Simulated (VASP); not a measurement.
# NaTlS2 (P1) in VASP: single point with r2SCAN

Aim: the single point of NaTlS2 with r2SCAN.

Program: VASP 6.6.1. These are calculated values, not measurements. Logs are shortened: lines on timing, memory, paths and dates and some standing lists are left out, and cuts for length are marked.

## Step 1: The cell of the first run

The typed cell holds 4 atoms: a = 3.937 Å, b = 3.879 Å, c = 7.196 Å, α = 73.93°, β = 105.23°, γ = 120.83°.

## Step 2: Single point, r2SCAN

The input, POSCAR:

```
NaTlS2
1.0
    3.9370200000     -0.0115670000      0.0242780000
   -1.9785270000      3.3369690000      0.0075030000
   -1.9292870000      1.1559410000      6.8356860000
Na S Tl
1 2 1
Direct
    0.5198260000      0.5212280000      0.4965090000
    0.2362070000      0.7305170000      0.7722980000
    0.7821520000      0.2705400000      0.2243900000
    0.0434440000      0.9975140000      0.0282410000
```

The input, INCAR.step1:

```
PREC = Accurate
ENCUT = 550
ISMEAR = -1
SIGMA = 0.1
LREAL = False
LASPH = True
NELM = 120
NBANDS = 24
GGA = PE
ALGO = Normal
EDIFF = 1E-5
LWAVE = True
LCHARG = False
GGA_COMPAT = False
```

The input, INCAR.step2:

```
PREC = Accurate
ENCUT = 550
EDIFF = 1E-6
ISMEAR = -1
SIGMA = 0.1
LREAL = False
LASPH = True
NELM = 120
ALGO = Normal
ISIF = 2
LWAVE = False
LCHARG = False
METAGGA = R2SCAN
LMIXTAU = True
NBANDS = 24
ISTART = 1
GGA_COMPAT = False
```

The input, KPOINTS:

```
Automatic mesh
0
Gamma
  5 6 3
  0 0.5 0.5
```

Potentials or basis: VASP PAW PBE potentials, release 64 (Na_pv, S, Tl_d).

On the command line:

```console
$ cat potpaw_PBE.64/Na_pv/POTCAR potpaw_PBE.64/S/POTCAR potpaw_PBE.64/Tl_d/POTCAR > POTCAR
$ cp INCAR.step1 INCAR
$ mpirun -np 1 vasp_std > vasp.out
$ cp INCAR.step2 INCAR
$ mpirun -np 1 vasp_std > vasp.out
```

OUTCAR:

```text
PREC = Accurate
   ENCUT = 550
   EDIFF = 1E-6
   ISMEAR = -1
   LREAL = False
   LASPH = True
   NELM = 120
   ISIF = 2
   METAGGA = R2SCAN
   ISTART = 1

 ion  position               nearest neighbor table
   1  0.520  0.521  0.497-
   2  0.236  0.731  0.772-   4 2.76   4 2.77   4 3.03
   3  0.782  0.271  0.224-   4 2.57   4 2.62   4 2.66
   4  0.043  0.998  0.028-   3 2.57   3 2.62   3 2.66   2 2.76   2 2.77   2 3.03

  LATTYP: Found a triclinic cell.
 ALAT       =     3.8594045298
 B/A-ratio  =     1.0201345355
 C/A-ratio  =     2.1247652724
 COS(alpha) =     0.0071201153
 COS(beta)  =     0.4795733276
 COS(gamma) =     0.5049673956

  Lattice vectors:

 A1 = (  -1.9584930000,  -3.3254020000,  -0.0317810000)
 A2 = (  -3.9370200000,   0.0115670000,  -0.0242780000)
 A3 = (  -0.0292060000,  -4.4813430000,  -6.8674670000)

Analysis of symmetry for initial positions (statically):
=====================================================================
 Subroutine PRICEL returns:
 Original cell was already a primitive cell.

 Routine SETGRP: Setting up the symmetry group for a
 triclinic supercell.

 Subroutine GETGRP returns: Found  1 space group operations
 (whereof  1 operations were pure point group operations)
 out of a pool of  2 trial point group operations.

The static configuration has the point symmetry C_1 .

Analysis of symmetry for dynamics (positions and initial velocities):
=====================================================================
 Subroutine PRICEL returns:
 Original cell was already a primitive cell.

 Routine SETGRP: Setting up the symmetry group for a
 triclinic supercell.

 Subroutine GETGRP returns: Found  1 space group operations
 (whereof  1 operations were pure point group operations)
 out of a pool of  2 trial point group operations.

The dynamic configuration has the point symmetry C_1 .

 Subroutine INISYM returns: Found  1 space group operations
 (whereof  1 operations are pure point group operations),
 and found     1 'primitive' translations

----------------------------------------------------------------------------------------

                                     Primitive cell
[... 89 lines left out ...]
   ISPIN  =      1    spin polarized calculation?
   LNONCOLLINEAR =      F non collinear calculations
   LSORBIT =      F    spin-orbit coupling
   LASPH  =      T    aspherical Exc in radial PAW
   ENCUT  =  550.0 eV  40.42 Ry    6.36 a.u.   7.53  7.42 13.76*2*pi/ulx,y,z
   NELM   =    120;   NELMIN=  2; NELMDL=  0     # of ELM steps
   EDIFF  = 0.1E-05   stopping-criterion for ELM
   LREAL  =      F    real-space projection
   EDIFFG = 0.1E-04   stopping-criterion for IOM
   NSW    =      0    number of steps for IOM
   IBRION =     -1    ionic relax: 0-MD 1-quasi-New 2-CG
   NFREE  =      0    steps in history (QN), initial steepest desc. (CG)
   ISIF   =      2    stress and relaxation
   ISYM   =      2    0-nonsym 1-usesym 2-fastsym
   POTIM  = 0.5000    time-step for ionic-motion
   TEBEG  =    0.0;   TEEND  =   0.0 temperature during run
   PSTRESS=    0.0 pullay stress
   NELECT =      32.0000    total number of electrons
   NUPDOWN=      -1.0000    fix difference up-down
   EMIN   =  10.00;   EMAX   =-10.00  energy-range for DOS
   EFERMI =   0.00;   METHOD = LEGACY
   ISMEAR =    -1;   SIGMA  =   0.10  broadening in eV -4-tet -1-fermi 0-gaus
   EFERMI_NEDOS =   21; number of points for ismear=-14 and -15
   IALGO  =     38    algorithm
   IMIX   =      4    mixing-type and parameters
     AMIX     =   0.40;   BMIX     =  1.00
     AMIX_MAG =   1.60;   BMIX_MAG =  1.00
  volume/ion in A,a.u.               =      22.43       151.36
  Fermi-wavevector in a.u.,A,eV,Ry     =   1.161009  2.193988 18.339850  1.347941
  Thomas-Fermi vector in A             =   2.297585
   LORBIT       =      0    0 simple, 1 ext, 2 COOP (PROOUT), +10 PAW based schemes
   METAGGA = R2SCAN    functional components
   LHFCALC =     F    Hartree Fock is set to
   AEXX    =    0.0000 exact exchange contribution
   IVDW    =     0    specifies the selected vdW correction
   LEPSILON=     F    determine dielectric tensor
   LRPA    =     F    only Hartree local field effects (RPA)
 non-spin polarized calculation
  energy-cutoff  :      550.00
  volume of cell :       89.72
 maximum number of plane-waves:      2646
 NGX is ok and might be reduce to    30
   NGX = 15   NGY = 15   NGZ = 27

 number of electron      31.9999999 magnetization

 Free energy of the ion-electron system (eV)
  ---------------------------------------------------
  ext. energy  EPLUGINS =         0.00000000
  ---------------------------------------------------
  free energy    TOTEN  =       -75.24357455 eV

  energy without entropy =      -75.24146134  energy(sigma->0) =      -75.24251795

 E-fermi :   3.9558     XC(G=0):  -9.8296

 val. band max:        3.4789809715   @ k =  -0.0000   0.0833   0.5000
 cond. band min:       4.3368174931   @ k =   0.0000   0.4167   0.5000
 fundamental gap:      0.8578365216
 Fermi energy:         3.9558214211

 k-point     1 :      -0.0000    0.0833    0.1667
  band No.  band energies     occupation
      1     -20.4401      2.00000
      2     -20.4366      2.00000
      3     -20.4233      2.00000
      4     -10.3425      2.00000
      5      -8.6077      2.00000
      6      -8.0228      2.00000
[... 637 lines left out ...]
     23      12.2342      0.00000
     24      13.3688      0.00000

 [... further k-points ...]

------------------------ aborting loop because EDIFF is reached ----------------------------------------

  FORCE on cell =-STRESS in cart. coord.  units (eV):
  Direction    XX          YY          ZZ          XY          YZ          ZX
  --------------------------------------------------------------------------------------
  -------------------------------------------------------------------------------------
  Total        0.8169959      1.1020992     -0.7008405      0.5688138     -0.1067613     -0.0578983
  in kB       14.5902350     19.6817222    -12.5158857     10.1581008     -1.9065859     -1.0339704
  external PRESSURE =       7.2520238 kB  Pullay stress =       0.0000000 kB

 VOLUME and BASIS-vectors are now :
 -----------------------------------------------------------------------------
  energy-cutoff  :      550.00
  volume of cell :       89.72
      direct lattice vectors                 reciprocal lattice vectors
     3.937020000 -0.011567000  0.024278000     0.254156335  0.150588161  0.046267409
    -1.978527000  3.336969000  0.007503000     0.001194132  0.300494658 -0.050477783
    -1.929287000  1.155941000  6.835686000    -0.000903986 -0.000864667  0.146182176

 POSITION                                       TOTAL-FORCE (eV/Angst)
 -----------------------------------------------------------------------------------
      0.05739      2.30724      3.41051         0.007896     -0.071199      0.450550
     -2.00538      3.32771      5.29040         0.069134     -0.037913      0.623198
      2.11116      1.15312      1.55488        -0.117609     -0.105674      0.935952
     -1.85705      3.36082      0.20159         0.040579      0.214786     -2.009700
 -----------------------------------------------------------------------------------
    total drift:                                0.019015      0.003620      0.005056

  FREE ENERGIE OF THE ION-ELECTRON SYSTEM (eV)
  ---------------------------------------------------
  free  energy   TOTEN  =       -75.2435745522 eV

  energy  without entropy=      -75.2414613441  energy(sigma->0) =      -75.24251795
```

OUTCAR.step1:

```text
PREC = Accurate
   ENCUT = 550
   ISMEAR = -1
   LREAL = False
   LASPH = True
   NELM = 120
[... 880 lines left out ...]
     -2.00538      3.32771      5.29040         0.081376     -0.023939      0.497780
      2.11116      1.15312      1.55488        -0.112080     -0.120551      0.997684
     -1.85705      3.36082      0.20159         0.034248      0.214054     -1.922343
 -----------------------------------------------------------------------------------
    total drift:                                0.000248      0.000087      0.000350

  FREE ENERGIE OF THE ION-ELECTRON SYSTEM (eV)
  ---------------------------------------------------
  free  energy   TOTEN  =       -13.5879817910 eV

  energy  without entropy=      -13.5826908956  energy(sigma->0) =      -13.58533634
```

Wall time 5.8 min (1 thread of Intel Xeon 8481C, shared host); peak memory 0.29 GiB.

Results:

```
Free energy            : -75.2436 eV
Pressure               : 0.7 GPa
Largest force          : 2.022 eV/Å
Band gap on the k mesh : 0.86 eV (least direct gap 1.24 eV)
```

Forces in eV/Å, atoms in the order of the input:
```
Na   0.008 -0.071  0.451
S    0.069 -0.038  0.623
S   -0.118 -0.106  0.936
Tl   0.041  0.215 -2.010
```

Stress tensor (GPa, compression positive):
```
 1.46  1.02 -0.10
 1.02  1.97 -0.19
-0.10 -0.19 -1.25
```

Caveat: the PAW data sets were made with another functional, which shifts forces and pressure a little; spin-orbit coupling is left out, which moves the levels of the heavy elements; a shifted mesh leaves out Γ, where band edges can lie. A k mesh can miss the band edges.
